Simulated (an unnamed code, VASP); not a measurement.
**GaN: VASP beside the unnamed code**

Contents of INCAR:

```
PREC = Accurate ; ENCUT = 600
EDIFF = 1E-6 ; ISMEAR = 0
SIGMA = 0.01 ; LREAL = False
LASPH = True ; NELM = 120
ALGO = Normal ; ISIF = 2
LWAVE = False ; LCHARG = False
NBANDS = 16 ; GGA_COMPAT = False
```

File KPOINTS:

```
regular mesh
0
Gamma
  14 14 14
```

The input POSCAR:

```
GaN
1.0
    0.0000000000      2.1352350000      2.1352350000
    2.1352350000      0.0000000000      2.1352350000
    2.1352350000      2.1352350000      0.0000000000
Ga N
1 1
Direct
    0.0000000000      0.0000000000      0.0000000000
    0.5000000000      0.5000000000      0.5000000000
```

Input for the unnamed code:

```yaml
crystal:
  lattice:
    - [0.0, 2.135235, 2.135235]
    - [2.135235, 0.0, 2.135235]
    - [2.135235, 2.135235, 0.0]
  atoms:
    - { symbol: Ga, position: [0.0, 0.0, 0.0] }
    - { symbol: "N", position: [0.5, 0.5, 0.5] }
basis:
  ecutwfc: 420
kpoints:
  mp_grid: { grid: [14, 14, 14] }
hamiltonian:
  xc: lda
  pseudopotentials: { kind: paw, paw: { folder: soft_1 } }
scf:
  occupations: { method: gaussian, width: 0.01 }
output:
  forces: true
  stress: true
  eigenvalues: true
```

Alike in both runs: task single point; functional LDA; k mesh 14 × 14 × 14; occupations gaussian, width 0.01 eV; no spin polarisation.

|  | VASP | unnamed code |
| --- | --- | --- |
| version | VASP 6.6.1 | unnamed code |
| potentials or method | VASP PAW LDA potentials, release 64 (Ga_d, N), cutoff 600 eV | scalar-relativistic, plane waves, PAW |
| valence electrons in the cell | 18 | 18 |

The unnamed code gave:

```
gap on the k mesh at the Fermi level (eV) : 0.20
least direct gap on the mesh (eV)         : 2.42
pressure (GPa)                            : -13.7
```

**Question.** Which values does VASP return?

**Answer.** gap on the k mesh at the Fermi level (eV): 0.22; least direct gap on the mesh (eV): 2.45; pressure (GPa): -12.5.

LDA's correlation is that of Perdew and Zunger in VASP and of Perdew and Wang (1992) in the unnamed code.

Time and hardware:

|  | VASP | unnamed code |
| --- | --- | --- |
| wall time | not given | 0.6 s |
| run on | 1 core | 2 threads |
| processor | Intel Xeon 6975P-C (Granite Rapids) | Intel Xeon 6975P-C (Granite Rapids) |
| launch command | `mpirun -np 1 vasp_std > vasp.out` | `dft run input.yaml --threads 2 --pin off --max-ram 6144MiB --backend cpu --events-out ev --progress --plain --runs-dir out` |

Each time is that of a single run on a host shared with other jobs, which can slow it. A time includes anything else that the run computed. The unnamed code was a development build. These times show the scale of the cost.
